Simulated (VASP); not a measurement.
A run of VASP 6.6.1:

INCAR

```
ALGO     = Normal         # electronic algorithm
EDIFF    = 1E-6           # SCF threshold, eV
ENCUT    = 500            # plane-wave cutoff, eV
GGA      = PE             # functional
GGA_COMPAT= F            
ISIF     = 2              # what is computed and relaxed
ISMEAR   = -1             # smearing method
LASPH    = T              # aspherical terms in the spheres
LCHARG   = F              # write CHGCAR
LMAXMIX  = 4              # l up to which the mixer works
LORBIT   = 11             # projections on sites
LORBMOM  = T            
LREAL    = F              # projectors in reciprocal space
LSORBIT  = T              # spin-orbit coupling
LWAVE    = F              # write WAVECAR
MAGMOM   = 0 0 0 0 0 0    # initial moments
NBANDS   = 32             # bands
NELM     = 200            # most SCF steps
PREC     = Accurate       # precision mode
SIGMA    = 0.1            # smearing width, eV
```

The input KPOINTS:

```
k-points
0
Gamma
  9 9 9
```

The input POSCAR:

```
Pt
1.0
    0.0000000000      2.8898829689      2.8898829689
    2.8898829689      0.0000000000      2.8898829689
    2.8898829689      2.8898829689      0.0000000000
Pt
2
Direct
    0.1250000000      0.1250000000      0.1250000000
    0.8750000000      0.8750000000      0.8750000000
```

Potentials or basis: VASP PAW PBE potentials, release 64 (Pt).

Command:

```console
$ cat potpaw_PBE.64/Pt/POTCAR > POTCAR
$ mpirun -np 1 vasp_ncl > vasp.out
```

Hardware: 1 thread of Intel Xeon 8481C, on a shared host.

Problem. How long does it take, and how much memory?

Solution. Wall time 2.3 min on 1 thread of Intel Xeon 8481C, on a shared host, peak memory 0.3 GiB. Counts: scf iterations 12, k points 35.
